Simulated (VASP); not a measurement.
Be2ZnO3:

```xyz
6
Lattice="4.3187 0.0000 0.0000 -2.1593 3.7401 0.0000 0.0000 0.0000 3.6912" Properties=species:S:1:pos:R:3 pbc="T T T"
Be    2.1593    1.2467    1.1997
Be    0.0000    2.4934    2.4916
Zn    0.0000    0.0000    1.8456
O     2.1593    0.0000    0.0000
O    -1.0797    1.8700    0.0000
O     1.0797    1.8700    0.0000
```

The cell was generated, and may not be a known phase.

```yaml
Program: VASP 6.6.1
Task: relaxation of cell and atoms
Functional: PBE
Potentials_or_basis: VASP PAW PBE potentials, release 64 (Be, Zn, O)
Cutoff: 600 eV
k_mesh: 6 × 6 × 6
Occupations: gaussian, width 0.1 eV
Spin: collinear spin, ferromagnetic start
Starting_moments: "[0.0, 0.0, 0.0, 1.0, 1.0, 1.0] μB"
```

At the start: pressure 2.4 GPa; volume 9.94 Å³/atom.

Where does the relaxation end?

Over 17 steps the energy falls by 1306.7 meV/atom and the volume is 11.46 Å³/atom (+15.3 %); space group P-3m1 (No. 164, to 0.1 Å) before, P6/mmm (No. 191, to 0.1 Å); moment 0.00 μB per cell.

Step by step:
| step | energy change (eV) | largest force (eV/Å) | pressure (GPa) | volume (Å³) |
| --- | --- | --- | --- | --- |
| 1 | 0.0000 | 3.5028 | 2.39 | 59.62 |
| 2 | -2.6399 | 3.0538 | 4.46 | 60.62 |
| 3 | -5.9336 | 2.1176 | 3.20 | 60.98 |
| 4 | -6.8608 | 0.1602 | 2.47 | 58.15 |
| 5 | -7.3632 | 0.5356 | 1.22 | 59.48 |
| 6 | -7.3964 | 0.6612 | 1.07 | 59.78 |
| 7 | -7.3898 | 0.6122 | 1.12 | 59.67 |
| 8 | -7.5297 | 0.5109 | 2.65 | 60.76 |
| 9 | -7.7038 | 0.2477 | 6.27 | 63.13 |
| 10 | -7.4564 | 0.3270 | 9.48 | 67.51 |
| 11 | -7.7312 | 0.1147 | 7.65 | 64.01 |
| 12 | -7.7896 | 0.0885 | 5.15 | 65.65 |
| 13 | -7.8370 | 0.0661 | 0.08 | 69.35 |
| 14 | -7.8376 | 0.0442 | 0.57 | 68.96 |
| 15 | -7.8376 | 0.0498 | 0.46 | 69.06 |
| 16 | -7.8387 | 0.0378 | 0.37 | 68.98 |
| 17 | -7.8403 | 0.0028 | 0.11 | 68.74 |

Final structure:
```
CELL_PARAMETERS angstrom
5.14778 0.00000 0.00000
-2.57389 4.45811 0.00000
0.00000 0.00000 2.99520
ATOMIC_POSITIONS crystal
Be 0.66667 0.33333 0.99968
Be 0.33333 0.66667 0.00032
Zn 0.00000 0.00000 0.50000
O 0.50000 0.00000 0.00000
O 0.00000 0.50000 0.00000
O 0.50000 0.50000 0.00000
```

Caveat: the volume moved by over 15 % at a fixed basis, so the end points are rough.

Timing: the PBE cell relaxation behind this (6 atoms in its input) took 19 min (wall time) on one MPI rank of Intel Xeon 8259CL. Command: `mpirun -np 1 vasp_std > vasp.out`. The host was shared, so the time is rough.
